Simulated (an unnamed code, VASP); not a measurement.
**One calculation of ScAl3, two programs**

```
Sc Al
1.0
     3.93407    0.00000    0.00000
     0.00000    3.93407    0.00000
     0.00000    0.00000    3.93407
Sc Al
1 3
Direct
  0.00000 0.00000 0.00000
  0.50000 0.00000 0.50000
  0.00000 0.50000 0.50000
  0.50000 0.50000 0.00000
```

Alike in both runs: task single point; functional PBE; k mesh 10 × 10 × 10; occupations gaussian, width 0.1 eV; no spin polarisation.

```csv
,VASP,unnamed code
version,VASP 6.6.1,unnamed code
potentials or method,"VASP PAW PBE potentials, release 64 (Sc_sv, Al)","scalar-relativistic, plane waves, PAW"
plane-wave cutoff (eV),520,420
valence electrons in the cell,20,20
```

```csv
,VASP,unnamed code,unnamed code less VASP
gap on the k mesh at the Fermi level (eV),none,none,-
pressure (GPa),14.4,14.3,-0.07
```

A gap of «none» marks a metal or a gap that the smearing closes.

Time and hardware:

|  | VASP | unnamed code |
| --- | --- | --- |
| wall time | not given | 2.8 s |
| run on | 1 core | 1 thread |
| processor | Intel Xeon Platinum 8259CL (Skylake/Cascade Lake) | AMD EPYC 7R43 (Zen 3) |
| launch command | `mpirun -np 1 vasp_std > vasp.out` | `dft run input.yaml --threads 1 --pin off --max-ram 2560MiB --backend cpu --events-out ev --progress --plain --runs-dir out` |

Each time is that of a single run on a host shared with other jobs, which can slow it. A run may also have computed things that aren't shown. The unnamed code was a development build. These times show the scale of the cost.
